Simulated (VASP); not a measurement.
Here is a VASP 6.6.1 calculation.

File INCAR:

```
ALGO = Normal
EDIFF = 1E-7
ENCUT = 520
GGA = CA
ISIF = 2
ISMEAR = -1
ISPIN = 2
LASPH = True
LCHARG = False
LORBIT = 11
LREAL = Auto
LWAVE = False
MAGMOM = 0 0 0 0 0 0 0 0 0 0 0 0 0 0 0 0 0 0 0
NBANDS = 62
NELM = 150
PREC = Accurate
SIGMA = 0.05
```

File KPOINTS:

```
k-points
0
Gamma
  2 2 1
```

POSCAR

```
GaC18
1.0
    7.3980000000      0.0000000000      0.0000000000
   -3.6990000000      6.4068560000      0.0000000000
    0.0000000000      0.0000000000     12.0000000000
C Ga
18 1
Direct
    0.0042039023      0.0017595214      0.0823625833
    0.2264122132      0.1130744939      0.0822588333
    0.0040941742      0.3342918898      0.0787632500
    0.2275023900      0.4467639042      0.0821831667
    0.0044305410      0.6698383731      0.0822257500
    0.2269596145      0.7805358822      0.0831999167
    0.3374816274      0.0022914515      0.0828165833
    0.5593292897      0.1127910476      0.0819110000
    0.3378028134      0.3350133045      0.0826370000
    0.5594288644      0.4465319651      0.0823814167
    0.3381961448      0.6693095646      0.0832081667
    0.5599561924      0.7798158722      0.0828335833
    0.6704447896      0.0016638426      0.0819175833
    0.8922506562      0.1115405122      0.0810745000
    0.6692149936      0.3345921931      0.0811147500
    0.8919551873      0.4464497095      0.0788694167
    0.6707419154      0.6687457936      0.0822834167
    0.8926869736      0.7801292865      0.0826560833
    0.9918722930      0.4324734316      0.2603023333
```

Potentials or basis: VASP PAW LDA potentials, release 64 (C, Ga_d).

Command:

```bash
$ cat potpaw_LDA.64/C/POTCAR potpaw_LDA.64/Ga_d/POTCAR > POTCAR
$ mpirun -np 1 vasp_std > vasp.out
```

Task: Predict the net moment.

Result: 0.00 μB per cell.

Task: Predict the largest force.

Result: 0.182 eV/Å.

Forces on the atoms (eV/Å):
```
C   -0.013 -0.013 -0.002
C   -0.004 -0.006  0.003
C    0.000 -0.019 -0.023
C    0.002 -0.012  0.011
C   -0.007 -0.008  0.005
C   -0.001 -0.003  0.000
C   -0.002 -0.009  0.003
C   -0.004 -0.011 -0.001
C   -0.003 -0.004 -0.002
C   -0.009 -0.007 -0.001
C    0.008 -0.004 -0.001
C    0.001 -0.008  0.003
C   -0.006 -0.017 -0.005
C   -0.009 -0.012 -0.003
C   -0.005 -0.008 -0.004
C   -0.006 -0.011 -0.015
C   -0.015  0.001  0.001
C   -0.014 -0.005 -0.002
Ga   0.087  0.157  0.033
```

Caveat: the k points lie up to 0.49 Å⁻¹ apart; there is no dipole correction, which matters where the two faces differ; no moment was typed at the start, so none could form.

The LDA single point behind this (19 atoms in its input) took 7.9 min of wall time on one MPI rank of Intel Xeon Platinum 8488C (Sapphire Rapids). The host was shared with other jobs.
